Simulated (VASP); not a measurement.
# TbBeC (P-6m2) in VASP: vibrations by perturbation theory with PBE

Aim: the vibrations by perturbation theory of TbBeC with PBE.

Everything below comes from runs of VASP 6.6.1. Logs are shortened: lines on timing, memory, paths and dates and some standing lists are left out, and cuts for length are marked.

## 1. The cell of the first run

Symmetry: P-6m2, No. 187, hexagonal system. Conventional cell: a = 3.359 Å, b = 3.359 Å, c = 3.826 Å, α = 90.00°, β = 90.00°, γ = 120.00°. Tb (site symmetry -6m2) has 6 C at 2.72 Å and 6 Be at 2.72 Å and 6 Tb at 3.36 Å within 3.6 Å. Be (site symmetry -6m2) has 3 C at 1.94 Å within 2.6 Å. C (site symmetry -6m2) has 3 Be at 1.94 Å within 2.6 Å.

## 2. Vibrations by perturbation theory, PBE

File INCAR:

```
PREC = Accurate
ENCUT = 600
EDIFF = 1E-8
ISMEAR = -1
SIGMA = 0.15
LREAL = F
LASPH = T
NELM = 200
ALGO = Normal
ISIF = 2
LWAVE = F
LCHARG = F
GGA = PE
IBRION = 8
NSW = 1
GGA_COMPAT = F
LMAXMIX = 6
```

File KPOINTS:

```
Automatic mesh
0
Gamma
  18 18 12
```

File POSCAR:

```
TbBeC
1.0
    3.3589459283      0.0000000000      0.0000000000
   -1.6794729641      2.9089325038      0.0000000000
    0.0000000000      0.0000000000      3.8257166026
Tb Be C
1 1 1
Direct
    0.6666666667      0.3333333333      0.0000000000
    0.0000000000      0.0000000000      0.5000000000
    0.3333333333      0.6666666667      0.5000000000
```

Potentials or basis: VASP PAW PBE potentials, release 64 (Tb_3, Be, C), 4f in core.

The run is started by

```console
$ cat potpaw_PBE.64/Tb_3/POTCAR potpaw_PBE.64/Be/POTCAR potpaw_PBE.64/C/POTCAR > POTCAR
$ mpirun -np 1 vasp_std > vasp.out
```

OUTCAR:

```text
PREC = Accurate
   ENCUT = 600
   EDIFF = 1E-8
   ISMEAR = -1
   LREAL = F
   LASPH = T
   NELM = 200
   ISIF = 2
   GGA = PE
   IBRION = 8
   NSW = 1

 ion  position               nearest neighbor table
   1  0.667  0.333  0.000-   3 2.72   3 2.72   2 2.72   2 2.72   3 2.72   3 2.72   2 2.72   2 2.72
                             2 2.72   2 2.72   3 2.72   3 2.72
   2  0.000  0.000  0.500-   3 1.94   3 1.94   3 1.94   1 2.72   1 2.72   1 2.72   1 2.72   1 2.72
                             1 2.72
   3  0.333  0.667  0.500-   2 1.94   2 1.94   2 1.94   1 2.72   1 2.72   1 2.72   1 2.72   1 2.72
                             1 2.72

  LATTYP: Found a hexagonal cell.
 ALAT       =     3.3589459283
 C/A-ratio  =     1.1389634380

  Lattice vectors:

 A1 = (   3.3589459283,   0.0000000000,   0.0000000000)
 A2 = (  -1.6794729641,   2.9089325038,   0.0000000000)
 A3 = (   0.0000000000,   0.0000000000,   3.8257166026)

Analysis of symmetry for initial positions (statically):
=====================================================================
 Subroutine PRICEL returns:
 Original cell was already a primitive cell.

 Routine SETGRP: Setting up the symmetry group for a
 hexagonal supercell.

 Subroutine GETGRP returns: Found 12 space group operations
 (whereof 12 operations were pure point group operations)
 out of a pool of 24 trial point group operations.

The static configuration has the point symmetry D_3h.

Analysis of symmetry for dynamics (positions and initial velocities):
=====================================================================
 Subroutine PRICEL returns:
 Original cell was already a primitive cell.

 Routine SETGRP: Setting up the symmetry group for a
 hexagonal supercell.

 Subroutine GETGRP returns: Found 12 space group operations
 (whereof 12 operations were pure point group operations)
 out of a pool of 24 trial point group operations.

The dynamic configuration has the point symmetry D_3h.

 Subroutine INISYM returns: Found 12 space group operations
 (whereof 12 operations are pure point group operations),
 and found     1 'primitive' translations

----------------------------------------------------------------------------------------

                                     Primitive cell

  volume of cell :      37.3809

  direct lattice vectors                    reciprocal lattice vectors
     3.358945928  0.000000000  0.000000000     0.297712444  0.171884359  0.000000000
    -1.679472964  2.908932504  0.000000000     0.000000000  0.343768719  0.000000000
     0.000000000  0.000000000  3.825716603     0.000000000  0.000000000  0.261388938

  length of vectors
     3.358945928  3.358945928  3.825716603     0.343768719  0.343768719  0.261388938

  position of ions in fractional coordinates (direct lattice)
     0.666666667  0.333333333  0.000000000
     0.000000000  0.000000000  0.500000000
     0.333333333  0.666666667  0.500000000

  ion indices of the primitive-cell ions
   primitive index   ion index
                 1           1
                 2           2
                 3           3

----------------------------------------------------------------------------------------

 KPOINTS: Automatic mesh

Automatic generation of k-mesh.
 Grid dimensions read from file:
 generate k-points for:   18   18   12

 Generating k-lattice:

  Cartesian coordinates                     Fractional coordinates (reciprocal lattice)
     0.016539580  0.009549131  0.000000000     0.055555556  0.000000000  0.000000000
     0.000000000  0.019098262  0.000000000     0.000000000  0.055555556  0.000000000
     0.000000000  0.000000000  0.021782412     0.000000000  0.000000000  0.083333333

  Length of vectors
     0.019098262  0.019098262  0.021782412

  Shift w.r.t. Gamma in fractional coordinates (k-lattice)
     0.000000000  0.000000000  0.000000000

 Subroutine IBZKPT returns following result:
 ===========================================

 Found    259 irreducible k-points:

 Following reciprocal coordinates:
            Coordinates               Weight
  0.000000  0.000000  0.000000      1.000000
[... 48 lines left out ...]
   ISIF   =      2    stress and relaxation
   ISYM   =      2    0-nonsym 1-usesym 2-fastsym
   POTIM  = 0.5000    time-step for ionic-motion
   TEBEG  =    0.0;   TEEND  =   0.0 temperature during run
   PSTRESS=    0.0 pullay stress
   NELECT =      15.0000    total number of electrons
   NUPDOWN=      -1.0000    fix difference up-down
   EMIN   =  10.00;   EMAX   =-10.00  energy-range for DOS
   EFERMI =   0.00;   METHOD = LEGACY
   ISMEAR =    -1;   SIGMA  =   0.15  broadening in eV -4-tet -1-fermi 0-gaus
   EFERMI_NEDOS =   21; number of points for ismear=-14 and -15
   IALGO  =     38    algorithm
   IMIX   =      4    mixing-type and parameters
     AMIX     =   0.40;   BMIX     =  1.00
     AMIX_MAG =   1.60;   BMIX_MAG =  1.00
  volume/ion in A,a.u.               =      12.46        84.09
  Fermi-wavevector in a.u.,A,eV,Ry     =   1.207505  2.281853 19.838208  1.458067
  Thomas-Fermi vector in A             =   2.343140
   LORBIT       =      0    0 simple, 1 ext, 2 COOP (PROOUT), +10 PAW based schemes
   GGA     = PE    functional components
   LHFCALC =     F    Hartree Fock is set to
   AEXX    =    0.0000 exact exchange contribution
   IVDW    =     0    specifies the selected vdW correction
   LEPSILON=     F    determine dielectric tensor
   LRPA    =     F    only Hartree local field effects (RPA)
 non-spin polarized calculation
  energy-cutoff  :      600.00
  volume of cell :       37.38
 maximum number of plane-waves:      1266
 NGX is ok and might be reduce to    28

--------------------------------------- Ionic step        1  -------------------------------------------

 number of electron      14.9999999 magnetization

 Free energy of the ion-electron system (eV)
  ---------------------------------------------------
  ext. energy  EPLUGINS =         0.00000000
  ---------------------------------------------------
  free energy    TOTEN  =       -18.28954668 eV

  energy without entropy =      -18.18319323  energy(sigma->0) =      -18.23636995

 E-fermi :   5.2037     XC(G=0): -11.4351

 val. band max:        5.2035255749   @ k =   0.3333   0.3333   0.2500
 cond. band min:       5.2087566797   @ k =   0.2778   0.0000   0.3333
 fundamental gap:      0.0052311048
 Fermi energy:         5.2037338429

 k-point     1 :       0.0000    0.0000    0.0000
  band No.  band energies     occupation
      1     -16.2849      2.00000
      2     -15.7875      2.00000
      3     -15.7875      2.00000
      4      -6.1398      2.00000
      5       4.0381      1.99916
      6       4.0381      1.99916
      7       4.0605      1.99902
      8       4.1548      1.99816
      9       8.7469      0.00000
     10       9.7087      0.00000
     11       9.7087      0.00000
[... 309 lines left out ...]
 k-point    24 :       0.3889    0.1111    0.0000
  band No.  band energies     occupation
      1     -16.8116      2.00000
      2     -16.1115      2.00000
      3     -16.0802      2.00000
      4      -4.1830      2.00000
      5       0.1646      2.00000
      6       2.9368      2.00000
      7       2.9572      2.00000
      8       5.4182      0.38627
      9       7.2755      0.00000
     10      10.0410      0.00000
     11      11.1816      0.00000

 [... further k-points ...]
[... 5 lines left out ...]
  --------------------------------------------------------------------------------------
  -------------------------------------------------------------------------------------
  Total        0.1095250      0.1095250      0.1013667      0.0000000      0.0000000      0.0000000
  in kB        4.6943399      4.6943399      4.3446657      0.0000000      0.0000000      0.0000000
  external PRESSURE =       4.5777818 kB  Pullay stress =       0.0000000 kB

 VOLUME and BASIS-vectors are now :
 -----------------------------------------------------------------------------
  energy-cutoff  :      600.00
  volume of cell :       37.38
      direct lattice vectors                 reciprocal lattice vectors
     3.358945928  0.000000000  0.000000000     0.297712444  0.171884359  0.000000000
    -1.679472964  2.908932504  0.000000000     0.000000000  0.343768719  0.000000000
     0.000000000  0.000000000  3.825716603     0.000000000  0.000000000  0.261388938

 POSITION                                       TOTAL-FORCE (eV/Angst)
 -----------------------------------------------------------------------------------
      1.67947      0.96964      0.00000         0.000000     -0.000000      0.000000
      0.00000      0.00000      1.91286         0.000000      0.000000      0.000000
     -0.00000      1.93929      1.91286        -0.000000      0.000000      0.000000
 -----------------------------------------------------------------------------------
    total drift:                                0.000000     -0.000000     -0.000000

  FREE ENERGIE OF THE ION-ELECTRON SYSTEM (eV)
  ---------------------------------------------------
  free  energy   TOTEN  =       -18.2895466780 eV

  energy  without entropy=      -18.1831932320  energy(sigma->0) =      -18.23636995

[... ionic steps 2 to 9 ...]

--------------------------------------- Ionic step       10  -------------------------------------------

------------------------ aborting loop because EDIFF is reached ----------------------------------------

[... ionic steps 11 to 11 ...]

--------------------------------------- Ionic step       12  -------------------------------------------

 Free energy of the ion-electron system (eV)
  ---------------------------------------------------
  ---------------------------------------------------
  free energy    TOTEN  =        -0.11884268 eV

  energy without entropy =       -0.11884268

------------------------ aborting loop because EDIFF is reached ----------------------------------------

 INTERNAL STRAIN TENSOR  FOR ION    3  DIRECTION 3   (eV/Angst):
 -----------------------------------------------------------------------------
    -0.00118  0.00000 -0.00000
    -0.00000 -0.00118 -0.00000
    -0.00000  0.00000  0.01194

 INTERNAL STRAIN TENSOR FOR ION    3 for displacements in x,y,z  (eV/Angst):
          X           Y           Z          XY          YZ          ZX
  --------------------------------------------------------------------------------
  x    -0.00000     0.00000     0.00000    -1.51307     0.00000     0.00000
  y    -1.51307     1.51307     0.00000     0.00000     0.00000     0.00000
  z     0.00000     0.00000     0.00000     0.00000     0.00000    -0.00000

 SECOND DERIVATIVES (NOT SYMMETRIZED)
 ------------------------------------
               1X          1Y          1Z          2X          2Y          2Z          3X          3Y          3Z
  1X    -6.710692   -0.000000    0.000000    4.301659    0.000000    0.000000    2.409033    0.000000    0.000000
  1Y    -0.000000   -6.710692    0.000000    0.000000    4.301659    0.000000    0.000000    2.409033    0.000000
  1Z     0.000000    0.000000   -7.390304    0.000000    0.000000    6.600377    0.000000    0.000000    0.789927
  2X     4.304715    0.000000    0.000000   -8.791360   -0.000000    0.000000    4.486645    0.000000    0.000000
  2Y     0.000000    4.304715    0.000000   -0.000000   -8.791360    0.000000    0.000000    4.486645    0.000000
  2Z     0.000000   -0.000000    6.601644    0.000000    0.000000  -10.506737    0.000000    0.000000    3.905093
  3X     2.405304    0.000000    0.000000    4.488162    0.000000    0.000000   -6.893465   -0.000000    0.000000
  3Y     0.000000    2.405304    0.000000    0.000000    4.488162    0.000000   -0.000000   -6.893465    0.000000
  3Z    -0.000000   -0.000000    0.789053    0.000000    0.000000    3.906212    0.000000    0.000000   -4.695266

 Eigenvectors and eigenvalues of the dynamical matrix
 ----------------------------------------------------

   1 f  =   18.072839 THz   113.554997 2PiTHz  602.845022 cm-1    74.743223 meV
             X         Y         Z           dx          dy          dz
      1.679473  0.969644  0.000000    -0.000000   -0.000000    0.119766
      0.000000  0.000000  1.912858     0.000000    0.000000   -0.923527
     -0.000000  1.939288  1.912858    -0.000000   -0.000000    0.364354
[... 43 lines left out ...]
   9 f/i=    0.000492 THz     0.003089 2PiTHz    0.016398 cm-1     0.002033 meV
             X         Y         Z           dx          dy          dz
      1.679473  0.969644  0.000000    -0.081927    0.936182    0.000000
      0.000000  0.000000  1.912858    -0.019510    0.222944    0.000000
     -0.000000  1.939288  1.912858    -0.022526    0.257408    0.000000

--------------------------------------------------------------------------------------------------------

 ELASTIC MODULI CONTR FROM IONIC RELAXATION (kBar)
 Direction    XX          YY          ZZ          XY          YZ          ZX
 --------------------------------------------------------------------------------
 XX        -300.7349    300.7349     -0.0000     -0.0000     -0.0000      0.0000
 YY         300.7349   -300.7349      0.0000     -0.0000      0.0000     -0.0000
 ZZ          -0.0000      0.0000     -0.0000      0.0000      0.0000     -0.0000
 XY          -0.0000     -0.0000      0.0000   -300.7349      0.0000     -0.0000
 YZ          -0.0000      0.0000      0.0000      0.0000     -0.0000      0.0000
 ZX           0.0000     -0.0000     -0.0000     -0.0000      0.0000     -0.0000
 --------------------------------------------------------------------------------
```

Run time: 31 min. Hardware: 1 thread of AMD EPYC 9R45 (Zen 5), shared host; peak memory 1.4 GiB.

Results:

```
Highest phonon frequency at Γ : 603 cm⁻¹
```

Phonon frequencies in cm⁻¹ (negative: imaginary):
| q point | frequencies |
| --- | --- |
| (0.000, 0.000, 0.000) | 0 0 0 269 303 303 584 584 603 |

Caveat: spin-orbit coupling is left out, which moves the levels of the heavy elements; the 4f electrons are frozen in the core, so they carry no moment and show no levels. Spin polarisation is off, so any magnetic state and its effect on volume and gap are missing.
